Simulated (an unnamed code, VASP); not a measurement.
**SnO: VASP beside the unnamed code**

```
Sn O
1.0
     3.93972    0.00000    0.00000
     0.00000    3.37629    0.00000
     0.00000    0.00000   22.82681
Sn O
4 4
Cartesian
  0.5080 0.8441 7.1634
  2.4779 2.5322 4.5000
  0.5080 0.8441 14.1268
  2.4779 2.5322 11.4634
  1.6982 2.5322 6.4972
  -0.2716 0.8441 5.1662
  1.6982 2.5322 13.4606
  -0.2716 0.8441 12.1296
```

Alike in both runs: task single point; functional PBE; dispersion D3(BJ); k mesh 7 × 8 × 1; occupations gaussian, width 0.05 eV; no spin polarisation.

|  | VASP | unnamed code |
| --- | --- | --- |
| version | VASP 6.6.1 | unnamed code |
| potentials or method | VASP PAW PBE potentials, release 64 (Sn_d, O) | scalar-relativistic, plane waves, PAW |
| plane-wave cutoff (eV) | 520 | 420 |
| valence electrons in the cell | 80 | 80 |

|  | VASP | unnamed code | unnamed code less VASP |
| --- | --- | --- | --- |
| gap on the k mesh at the Fermi level (eV) | 2.49 | 2.51 | +0.020 |
| least direct gap on the mesh (eV) | 2.80 | 2.82 | +0.015 |
| rms of the force components (eV/Å) | 0.058 | 0.029 | -0.0287 |

The unnamed code's warnings: xc potential rough in thin density.

Time and hardware:

|  | VASP | unnamed code |
| --- | --- | --- |
| wall time | not given | 40 s |
| run on | 1 core | 2 threads |
| processor | virtual AMD Turin | Arm Neoverse N1 |
| launch command | `mpirun -np 1 vasp_std > vasp.out` | `dft run input.yaml --threads 2 --pin off --max-ram 6144MiB --backend cpu --events-out ev --progress --plain --runs-dir out` |

Each time is that of a single run on a shared host, so it is rough. A run may also have computed things that aren't shown. The unnamed code was a development build. These times show the scale of the cost.
